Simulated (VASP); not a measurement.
Write the native input for VASP 6.6.1 that does the following.

* Task: single point
* Functional: PBE
* Potentials or basis: VASP PAW PBE potentials, release 64 (Ti_sv, O)
* Cutoff: 520 eV
* k mesh: 10 × 10 × 10
* Occupations: gaussian, width 0.02 eV
* Spin: no spin polarisation
* Dipole correction: no
* Further INCAR settings: ALGO = Normal; EDIFF = 1e-07; NBANDS = 33

The structure of TiO2 lies in POSCAR:

```
TiO2
1.0
   -1.8829134581      1.8829134581      4.6387744813
    1.8829134581     -1.8829134581      4.6387744813
    1.8829134581      1.8829134581     -4.6387744813
Ti O
2 4
Direct
    0.0000000000      0.0000000000      0.0000000000
    0.7500000000      0.2500000000      0.5000000000
    0.2120514252      0.2120514252      0.0000000000
    0.9620514252      0.4620514252      0.5000000000
    0.5379485748      0.0379485748      0.5000000000
    0.7879485748      0.7879485748      0.0000000000
```

These files were run (other wordings do the same):

INCAR

```
SYSTEM = TiO2
  PREC = Accurate
  ENCUT = 520
  EDIFF = 1E-7
  ISMEAR = 0
  SIGMA = 0.02
  LREAL = .FALSE.
  LASPH = .TRUE.
  NELM = 80
  ALGO = Normal
  ISIF = 2
  LWAVE = .FALSE.
  LCHARG = .TRUE.
  GGA = PE
  LELF = .TRUE.
  LVHAR = .TRUE.
  NBANDS = 33
```

KPOINTS

```
Automatic mesh
0
G
  10 10 10
  0 0 0
```

Potentials or basis: VASP PAW PBE potentials, release 64 (Ti_sv, O).

The run is started by

```console
$ cat potpaw_PBE.64/Ti_sv/POTCAR potpaw_PBE.64/O/POTCAR > POTCAR
$ mpirun -np 1 vasp_std > vasp.out
```

Results of the run:

```yaml
Pressure: 12.3 GPa
Largest_force: 0.032 eV/Å
Band_gap_on_the_k_mesh: 2.05 eV (least direct gap 2.47 eV)
```

Caveat: the cell stands under pressure.

It took 3.2 min on 1 thread of AMD EPYC 9R45 96-Core Processor (Zen 5), with other jobs on the host, peak memory 0.32 GiB.
